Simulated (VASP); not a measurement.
# Nb (Im-3m) in VASP: single point with PBE

Aim: the single point of Nb with PBE.

All numbers are computed with VASP 6.6.1; they aren't measurements. Logs are shortened: lines on timing, memory, paths and dates and some standing lists are left out, and cuts for length are marked.

## (1) The cell of the first run

It takes space group Im-3m (No. 229, cubic). Conventional cell: a = 3.310 Å, b = 3.310 Å, c = 3.310 Å, α = 90.00°, β = 90.00°, γ = 90.00°. Within 3.8 Å of Nb (site symmetry m-3m) lie 14 Nb at 2.87 to 3.31 Å.

## (2) Single point, PBE, non-collinear spin, zero start, spin-orbit coupling

File POSCAR:

```
Nb
1.0
   -1.6550213316      1.6550213316      1.6550213316
    1.6550213316     -1.6550213316      1.6550213316
    1.6550213316      1.6550213316     -1.6550213316
Nb
1
Direct
    0.0000000000      0.0000000000      0.0000000000
```

File INCAR.step1:

```
SYSTEM = Nb
PREC     = Accurate       ! precision mode
ENCUT    = 520            ! plane-wave cutoff, eV
EDIFF    = 1E-6           ! SCF threshold, eV
ISMEAR   = 0              ! smearing method
SIGMA    = 0.05           ! smearing width, eV
LREAL    = .FALSE.        ! projectors in reciprocal space
LASPH    = .TRUE.         ! aspherical terms in the spheres
NELM     = 150            ! most SCF steps
ALGO     = Normal         ! electronic algorithm
ISIF     = 2              ! what is computed and relaxed
LWAVE    = .FALSE.        ! write WAVECAR
LCHARG   = .TRUE.         ! write CHGCAR
MAGMOM   = 0 0 0          ! initial moments
LSORBIT  = .TRUE.         ! spin-orbit coupling
GGA_COMPAT= .FALSE.      
LORBMOM  = .TRUE.       
LMAXMIX  = 4              ! l up to which the mixer works
GGA      = PE             ! functional
NBANDS   = 24             ! bands
```

File KPOINTS.step1:

```
Automatic mesh
0
G
  18 18 18
  0 0 0
```

File INCAR.step2:

```
SYSTEM = Nb
PREC     = Accurate       ! precision mode
ENCUT    = 520            ! plane-wave cutoff, eV
EDIFF    = 1E-6           ! SCF threshold, eV
ISMEAR   = -5             ! smearing method
SIGMA    = 0.05           ! smearing width, eV
LREAL    = .FALSE.        ! projectors in reciprocal space
LASPH    = .TRUE.         ! aspherical terms in the spheres
NELM     = 150            ! most SCF steps
ALGO     = Normal         ! electronic algorithm
ISIF     = 2              ! what is computed and relaxed
LWAVE    = .FALSE.        ! write WAVECAR
LCHARG   = .FALSE.        ! write CHGCAR
MAGMOM   = 0 0 0          ! initial moments
LORBIT   = 11             ! projections on sites
LSORBIT  = .TRUE.         ! spin-orbit coupling
GGA_COMPAT= .FALSE.      
LORBMOM  = .TRUE.       
LMAXMIX  = 4              ! l up to which the mixer works
GGA      = PE             ! functional
NEDOS    = 1001           ! points of the DOS
ICHARG   = 11             ! starting density
```

File KPOINTS.step2:

```
Automatic mesh
0
G
  27 27 27
  0 0 0
```

Potentials or basis: VASP PAW PBE potentials, release 64 (Nb_sv).

Command:

```sh
$ cat potpaw_PBE.64/Nb_sv/POTCAR > POTCAR
$ cp INCAR.step1 INCAR
$ cp KPOINTS.step1 KPOINTS
$ mpirun -np 1 vasp_ncl > vasp.out
$ cp INCAR.step2 INCAR
$ cp KPOINTS.step2 KPOINTS
$ mpirun -np 1 vasp_ncl > vasp.out
```

OUTCAR:

```text
SYSTEM = Nb
   PREC = Accurate
   ENCUT = 520
   EDIFF = 1E-6
   ISMEAR = -5
   LREAL = .FALSE.
   LASPH = .TRUE.
   NELM = 150
   ISIF = 2
   LORBIT = 11
   LSORBIT = .TRUE.
   GGA = PE
   ICHARG = 11

 ion  position               nearest neighbor table
   1  0.000  0.000  0.000-

  LATTYP: Found a body centered cubic cell.
 ALAT       =     3.3100426632

  Lattice vectors:

 A1 = (  -1.6550213316,   1.6550213316,   1.6550213316)
 A2 = (   1.6550213316,  -1.6550213316,   1.6550213316)
 A3 = (   1.6550213316,   1.6550213316,  -1.6550213316)

Analysis of symmetry for initial positions (statically):
=====================================================================
 Subroutine PRICEL returns:
 Original cell was already a primitive cell.

 Routine SETGRP: Setting up the symmetry group for a
 body centered cubic supercell.

 Subroutine GETGRP returns: Found 48 space group operations
 (whereof 48 operations were pure point group operations)
 out of a pool of 48 trial point group operations.

The static configuration has the point symmetry O_h .

Analysis of symmetry for dynamics (positions and initial velocities):
=====================================================================
 Subroutine PRICEL returns:
 Original cell was already a primitive cell.

 Routine SETGRP: Setting up the symmetry group for a
 body centered cubic supercell.

 Subroutine GETGRP returns: Found 48 space group operations
 (whereof 48 operations were pure point group operations)
 out of a pool of 48 trial point group operations.

The dynamic configuration has the point symmetry O_h .

Analysis of structural, dynamic, and magnetic symmetry:
=====================================================================
 Subroutine PRICEL returns:
 Original cell was already a primitive cell.

 Routine SETGRP: Setting up the symmetry group for a
 body centered cubic supercell.

 Subroutine GETGRP returns: Found 48 space group operations
 (whereof 48 operations were pure point group operations)
 out of a pool of 48 trial point group operations.

The overall configuration has the point symmetry O_h .

 Subroutine INISYM returns: Found 48 space group operations
 (whereof 48 operations are pure point group operations),
 and found     1 'primitive' translations

----------------------------------------------------------------------------------------

[... 148 lines left out ...]
      1     -43.2917      1.00000
      2     -43.2917      1.00000
      3     -20.0409      1.00000
      4     -20.0409      1.00000
      5     -17.9020      1.00000
      6     -17.9020      1.00000
[... 541 lines left out ...]
     19      16.3646      0.00000
     20      16.3646      0.00000

 [... further k-points ...]

------------------------ aborting loop because EDIFF is reached ----------------------------------------

  FORCE on cell =-STRESS in cart. coord.  units (eV):
  Direction    XX          YY          ZZ          XY          YZ          ZX
  --------------------------------------------------------------------------------------
  -------------------------------------------------------------------------------------
  Total       -0.0319113     -0.0319113     -0.0319113      0.0000000      0.0000000      0.0000000
  in kB       -2.8195769     -2.8195769     -2.8195769      0.0000000      0.0000000      0.0000000
  external PRESSURE =      -2.8195769 kB  Pullay stress =       0.0000000 kB

 VOLUME and BASIS-vectors are now :
 -----------------------------------------------------------------------------
  energy-cutoff  :      520.00
  volume of cell :       18.13
      direct lattice vectors                 reciprocal lattice vectors
    -1.655021332  1.655021332  1.655021332     0.000000000  0.302110910  0.302110910
     1.655021332 -1.655021332  1.655021332     0.302110910  0.000000000  0.302110910
     1.655021332  1.655021332 -1.655021332     0.302110910  0.302110910  0.000000000

 POSITION                                       TOTAL-FORCE (eV/Angst)
 -----------------------------------------------------------------------------------
      0.00000      0.00000      0.00000        -0.000000     -0.000000     -0.000000
 -----------------------------------------------------------------------------------
    total drift:                               -0.000000      0.000000      0.000000

  FREE ENERGIE OF THE ION-ELECTRON SYSTEM (eV)
  ---------------------------------------------------
  free  energy   TOTEN  =       -10.3041920788 eV

  energy  without entropy=      -10.3041920788  energy(sigma->0) =      -10.30419208

 orbital moment (x)

 # of ion     p       d       tot
 ----------------------------------------
  1         0.000  -0.000  -0.000
 ----------------------------------------
            0.000  -0.000  -0.000

 orbital moment (y)

 # of ion     p       d       tot
 ----------------------------------------
  1        -0.000  -0.000  -0.000
 ----------------------------------------
           -0.000  -0.000  -0.000

 orbital moment (z)

 # of ion     p       d       tot
 ----------------------------------------
  1         0.000   0.000   0.000
 ----------------------------------------
            0.000   0.000   0.000

 Spin-Orbit-Coupling matrix elements

 Ion:    1  E_soc:     -0.1754540
 l=   1
     0.0000000    -0.0268657    -0.0268657
    -0.0268657     0.0000000    -0.0268657
    -0.0268657    -0.0268657     0.0000000
 l=   2
     0.0000000    -0.0006248     0.0000000    -0.0006248    -0.0017518
    -0.0006248     0.0000000    -0.0013139    -0.0006248    -0.0004380
     0.0000000    -0.0013139     0.0000000    -0.0013139     0.0000000
    -0.0006248    -0.0006248    -0.0013139     0.0000000    -0.0004380
    -0.0017518    -0.0004380     0.0000000    -0.0004380     0.0000000
 l=   3
     0.0000000     0.0000000     0.0000000     0.0000000     0.0000000     0.0000000     0.0000000
     0.0000000     0.0000000     0.0000000     0.0000000     0.0000000     0.0000000     0.0000000
     0.0000000     0.0000000     0.0000000     0.0000000     0.0000000     0.0000000     0.0000000
     0.0000000     0.0000000     0.0000000     0.0000000     0.0000000     0.0000000     0.0000000
     0.0000000     0.0000000     0.0000000     0.0000000     0.0000000     0.0000000     0.0000000
     0.0000000     0.0000000     0.0000000     0.0000000     0.0000000     0.0000000     0.0000000
     0.0000000     0.0000000     0.0000000     0.0000000     0.0000000     0.0000000     0.0000000

 total charge

# of ion       s       p       d       tot
------------------------------------------
    1        2.220   5.997   2.498  10.716

 magnetization (x)

# of ion       s       p       d       tot
------------------------------------------
    1        0.000  -0.000   0.000   0.000

 magnetization (y)

# of ion       s       p       d       tot
------------------------------------------
    1       -0.000   0.000   0.000  -0.000

 magnetization (z)

# of ion       s       p       d       tot
------------------------------------------
    1       -0.000   0.000   0.000  -0.000
```

Run time: 4.5 min. Hardware: 1 thread of Intel Xeon Platinum 8488C (Sapphire Rapids), shared host; peak memory 0.45 GiB.

Results:

```
Net moment                                            : 0.00 μB per cell
Valence electrons inside the program's atomic spheres : Nb 10.72
```

Moments on the atoms (μB; x, y, z):
```
Nb  0.00 0.00 0.00
```
